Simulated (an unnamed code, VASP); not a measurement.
**PtSe2 in VASP and in the unnamed code**

The input INCAR:

```
PREC = Accurate
ENCUT = 520
EDIFF = 1E-6
ISMEAR = 0
SIGMA = 0.15
LREAL = False
LASPH = True
NELM = 100
ALGO = Normal
ISIF = 2
LWAVE = False
LCHARG = False
GGA = PS
IVDW = 12
NBANDS = 18
```

File KPOINTS:

```
regular mesh
0
Gamma
  12 12 8
```

The input POSCAR:

```
PtSe2
1.0
    3.7388646046      0.0000000000      0.0000000000
   -1.8694323023      3.4807981086      0.0000000000
    0.0000000000      0.0000000000      4.6296715343
Pt Se
1 2
Direct
    0.0000000000      0.0000000000      0.0000000000
    0.3333333333      0.6666666667      0.2721511594
    0.6666666667      0.3333333333      0.7278488406
```

Input for the unnamed code:

```yaml
crystal:
  lattice:
    - [3.7388646046, 0.0, 0.0]
    - [-1.8694323023, 3.4807981086, 0.0]
    - [0.0, 0.0, 4.6296715343]
  atoms:
    - { symbol: Pt, position: [0.0, 0.0, 0.0] }
    - { symbol: Se, position: [0.3333333333, 0.6666666667, 0.2721511594] }
    - { symbol: Se, position: [0.6666666667, 0.3333333333, 0.7278488406] }
basis:
  ecutwfc: 420
kpoints:
  mp_grid: { grid: [12, 12, 8] }
hamiltonian:
  xc: pbesol
  pseudopotentials: { kind: paw, paw: { folder: soft_1 } }
  dispersion: d3bj
scf:
  occupations: { method: gaussian, width: 0.15 }
output:
  forces: true
  stress: true
  eigenvalues: true
  write_density: true
  write_potential: true
  elf: true
  volumetric_format: npy
```

Change from the starting cell: normal strain along x +0.0000, normal strain along y +0.0750.

Alike in both runs: task single point; functional PBEsol; dispersion D3(BJ); k mesh 12 × 12 × 8; occupations gaussian, width 0.15 eV; no spin polarisation.

```csv
,VASP,unnamed code
version,VASP 6.6.1,unnamed code
potentials or method,"VASP PAW PBE potentials, release 64 (Pt, Se)","scalar-relativistic, plane waves, PAW"
plane-wave cutoff (eV),520,420
valence electrons in the cell,22,50
```

VASP gave:

- gap on the k mesh at the Fermi level (eV): none
- pressure (GPa): -9.2
- traceless stress, the component that is largest in VASP (GPa): -6.45
- rms of the force components (eV/Å): 0.274

Q: Which values does the unnamed code return?

A: gap on the k mesh at the Fermi level (eV): none; pressure (GPa): -9.3; traceless stress, the component that is largest in VASP (GPa): -6.44; rms of the force components (eV/Å): 0.279.

VASP's potentials were made for PBE, not for PBEsol, and the unnamed code warns of the same on its side. Atom by atom the forces differ by 0.005 eV/Å (rms over components). A gap of «none» marks a metal or a gap that the smearing closes. VASP's potentials hold 22 valence electrons a cell and the unnamed code's 50, so a difference there can come from the potentials and not from the codes.

Spin-orbit coupling is off throughout.

Run times:

|  | VASP | unnamed code |
| --- | --- | --- |
| wall time | not given | 38 s |
| run on | 1 core | 1 thread |
| processor | Intel Xeon 6975P-C (Granite Rapids) | Arm Neoverse V1 |
| launch command | `mpirun -np 1 vasp_std > vasp.out` | `dft run input.yaml --threads 1 --pin off --max-ram 2048MiB --backend cpu --events-out ev --progress --plain --runs-dir out` |

Each run was timed once on a host shared with other jobs, which can slow it. A time includes anything else that the run computed. The unnamed code was a development build. These times show the scale of the cost.
